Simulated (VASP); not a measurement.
Runs of VASP 6.6.1 on BAs. The structure is that of space group F-43m (No. 216), or close to it. The cells are those of the table. 

| task | cell | k mesh | gap on the mesh (eV) | pressure (GPa) |
| --- | --- | --- | --- | --- |
| relaxation of cell and atoms | relaxed to 5 GPa from a = 3.346 Å, angles 60.0°, 2 atoms | 10 × 10 × 10 | 1.07 | 5.0 |
| relaxation of cell and atoms | relaxed to -1 GPa from a = 3.346 Å, angles 60.0°, 2 atoms | 10 × 10 × 10 | 1.11 | -1.0 |
| relaxation of cell and atoms | relaxed to 9 GPa from a = 3.346 Å, angles 60.0°, 2 atoms | 10 × 10 × 10 | 1.05 | 9.0 |
| single point | a = 3.268 Å, angles 60.0°, 2 atoms | 10 × 10 × 10, shifted | 1.28 | 13.3 |
| relaxation of cell and atoms | relaxed to 12 GPa from a = 3.346 Å, angles 60.0°, 2 atoms | 10 × 10 × 10 | (c) | 12.0 |
| relaxation of cell and atoms | relaxed to 22 GPa from a = 3.274 Å, angles 60.0°, 2 atoms | 10 × 10 × 10 | (d) | 22.0 |
| single point | a = 3.203 Å, angles 60.0°, 2 atoms | 10 × 10 × 10 | 0.97 | 26.7 |
| relaxation of cell and atoms | relaxed from a = 3.346 Å, angles 60.0°, 2 atoms | 10 × 10 × 10 | 1.10 | 0.0 |
| single point | a = 3.311 Å, angles 60.0°, 2 atoms | 10 × 10 × 10 | 1.07 | 6.1 |
| single point | a = 3.354 Å, angles 60.0°, 2 atoms | 10 × 10 × 10 | 1.10 | (b) |
| relaxation of cell and atoms | relaxed to 30 GPa from a = 3.346 Å, angles 60.0°, 2 atoms | 10 × 10 × 10 | 0.96 | 30.0 |
| single point | a = 3.346 Å, angles 60.0°, 2 atoms | 10 × 10 × 10 | 1.10 | (a) |

Alike in all rows: level LDA; potentials or basis VASP PAW LDA potentials, release 64 (B, As); no spin polarisation; cutoff (eV) 500; smearing gaussian 0.01 eV.

Q: Estimate the missing entries.

A: (a) 1.0; (b) -0.1; (c) 1.04; (d) 0.99.

Caveats: the cell is relaxed towards a set pressure, so the run minimises the enthalpy, not the energy (at least some runs); the cell stands under pressure (at least some runs); a shifted mesh leaves out Γ, where band edges can lie (at least some runs).

A k mesh can miss the band edges, and the runs leave out spin-orbit coupling on As.

Wall-clock times with 2 atoms in the input: LDA single point (5 runs), 4.5 s to 4.2 min each; LDA cell relaxation (7 runs), 9.5 to 43 s each. They ran on one MPI rank of Intel Xeon (Emerald Rapids) or Intel Xeon 8481C. Launch command: `mpirun -np 1 vasp_std > vasp.out`. Each time covers all that its run computed. The hosts were shared with other jobs, which can slow a run.
